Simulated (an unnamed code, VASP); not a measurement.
## CdTe in VASP and in the unnamed code

Contents of INCAR:

```
SYSTEM = CdTe
  PREC = Accurate
  ENCUT = 500
  EDIFF = 1E-6
  ISMEAR = 0
  SIGMA = 0.05
  LREAL = .FALSE.
  LASPH = .TRUE.
  NELM = 120
  ALGO = Normal
  ISIF = 2
  LWAVE = .FALSE.
  LCHARG = .FALSE.
  GGA = RE
  NBANDS = 16
  GGA_COMPAT = .FALSE.
```

The input KPOINTS:

```
regular mesh
0
G
  8 8 8
  0 0 0
```

POSCAR

```
CdTe
1.0
    0.0000000000      3.2690065635      3.2690065635
    3.2446715270      0.0243350365      3.2446715270
    3.2446715270      3.2446715270      0.0243350365
Cd Te
1 1
Direct
    0.0000000000      0.0000000000      0.0000000000
    0.7500000000      0.7500000000      0.7500000000
```

Input for the unnamed code:

```yaml
crystal:
  lattice:
    - [0.0, 3.2690065635, 3.2690065635]
    - [3.244671527, 0.0243350365, 3.244671527]
    - [3.244671527, 3.244671527, 0.0243350365]
  atoms:
    - { symbol: Cd, position: [0.0, 0.0, 0.0] }
    - { symbol: Te, position: [0.75, 0.75, 0.75] }
kpoints:
  mp_grid: { grid: [8, 8, 8] }
hamiltonian:
  xc: revpbe
scf:
  occupations: { method: gaussian, width: 0.05 }
output:
  forces: true
  eigenvalues: true
  stress: true
```

Alike in both runs: task single point; functional revPBE; k mesh 8 × 8 × 8; occupations gaussian, width 0.05 eV; no spin polarisation.

|  | VASP | unnamed code |
| --- | --- | --- |
| version | VASP 6.6.1 | unnamed code |
| potentials or method | VASP PAW PBE potentials, release 64 (Cd, Te) | scalar-relativistic, plane waves, PAW |
| plane-wave cutoff (eV) | 500 | 420 |
| valence electrons in the cell | 18 | 36 |

```csv
,VASP,unnamed code,unnamed code less VASP
gap on the k mesh at the Fermi level (eV),0.85,0.85,+0.003
pressure (GPa),3.7,3.6,-0.13
"traceless stress, the component that is largest in VASP (GPa)",-0.61,-0.60,+0.006
rms of the force components (eV/Å),0.059,0.058,-0.0011
```

VASP's potentials were made for PBE, not for revPBE. Atom by atom the forces differ by 0.001 eV/Å (rms over components). With one functional, cell and mesh, what is left measures potentials, basis and numerics. VASP's potentials hold 18 valence electrons a cell and the unnamed code's 36, so a difference there can come from the potentials and not from the codes.

Neither program's run includes spin-orbit coupling.

Time and hardware:

- unnamed code: 3.4 s of wall time on 1 thread of an AMD EPYC 9R45 (Zen 5), started by `dft run input.yaml --threads 1 --pin off --max-ram 2560MiB --backend cpu --events-out ev --progress --plain --runs-dir out`.

Each time is that of a single run on a host shared with other jobs, which can slow it. A run may also have computed things that aren't shown. The unnamed code was a development build.
